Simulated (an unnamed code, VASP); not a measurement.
**C5N in VASP and in the unnamed code**

```
CELL_PARAMETERS angstrom
3.64732 0.00000 0.00000
-1.66588 3.93102 0.00000
0.00000 0.00000 23.13096
ATOMIC_POSITIONS crystal
C 0.50018 0.33339 0.17293
C 0.49982 0.66661 0.17293
C 0.50018 0.83339 0.22621
C 0.49982 0.16661 0.22621
C 0.50002 0.33532 0.27947
C 0.49998 0.66468 0.27947
C 0.50013 0.83665 0.33297
C 0.49987 0.16335 0.33297
C 0.49976 0.35443 0.38178
C 0.50024 0.64557 0.38178
N 0.24976 0.60443 0.52012
N 0.24976 0.60443 0.56768
```

Alike in both runs: task single point; functional PBE; dispersion D3(BJ); k mesh 8 × 7 × 1; occupations gaussian, width 0.05 eV; no spin polarisation.

|  | VASP | unnamed code |
| --- | --- | --- |
| version | VASP 6.6.1 | unnamed code |
| potentials or method | VASP PAW PBE potentials, release 64 (C, N) | scalar-relativistic, plane waves, PAW |
| plane-wave cutoff (eV) | 520 | 420 |
| valence electrons in the cell | 50 | 50 |

The unnamed code gave:

```
gap on the k mesh at the Fermi level (eV) : none
rms of the force components (eV/Å)        : 1.632
```

Problem. Estimate VASP's values.

Solution. gap on the k mesh at the Fermi level (eV): none; rms of the force components (eV/Å): 1.699.

Atom by atom the forces differ by 0.425 eV/Å (rms over components). A gap of «none» marks a metal or a gap that the smearing closes.

Noted on VASP's run: the standard files for N, O and F lose accuracy on very short bonds.

How long it took:

- unnamed code: 22 s of wall time on 1 thread of an Intel Xeon Platinum 8488C (Sapphire Rapids), started by `dft run input.yaml --threads 1 --pin off --max-ram 3072MiB --backend cpu --events-out ev --progress --plain --runs-dir out`.

Each time is that of a single run on a shared host, so it is rough. A time includes anything else that the run computed. The unnamed code was a development build. These times show the scale of the cost.
